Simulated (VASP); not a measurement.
A run of VASP 6.6.1 is set up as follows.

The input INCAR:

```
SYSTEM = Tl4Se3
PREC = Accurate ; ENCUT = 520
EDIFF = 1E-6 ; ISMEAR = -1
SIGMA = 0.05 ; LREAL = .False.
LASPH = .True. ; NELM = 100
ALGO = Normal ; ISIF = 2
LWAVE = .False. ; LCHARG = .False.
NBANDS = 44
```

KPOINTS

```
regular mesh
0
Gamma
  2 2 4
  0 0 0
```

Contents of POSCAR:

```
Tl4Se3
1.0
   -3.0397640000      6.1975050000      3.1547420000
    3.0502120000     -2.9831330000      6.0886920000
    3.0746860000      3.0944920000      0.0434430000
Se Tl
3 4
Direct
    0.1160633383      0.1292888278      0.4282452983
    0.1668891814      0.6890668832      0.9375427767
    0.6546141251      0.9172930124      0.1680523791
    0.9698658978      0.0264283548      0.0615566454
    0.0116523491      0.4536062664      0.5167230456
    0.4621952761      0.7666851784      0.7047910681
    0.4866391205      0.2286006979      0.2367674252
```

Potentials or basis: VASP PAW LDA potentials, release 64 (Se, Tl_d).

Run with:

```bash
$ cat potpaw_LDA.64/Se/POTCAR potpaw_LDA.64/Tl_d/POTCAR > POTCAR
$ mpirun -np 1 vasp_std > vasp.out
```

(1) What does it give for the pressure?

(2) Predict the largest force.

(3) Predict the band gap on the k mesh.

Answers

(1) 12.4 GPa.

(2) 7.729 eV/Å.

(3) zero (band 35 reaches 4.16 eV, above the bottom of band 36 at 3.75 eV).

Caveat: the k points lie up to 0.44 Å⁻¹ apart; spin-orbit coupling is left out, which moves the levels of the heavy elements.

The LDA single point behind this (7 atoms in its input) took 3 min of wall time on one MPI rank of AMD EPYC 9R45. The host was shared with other jobs.
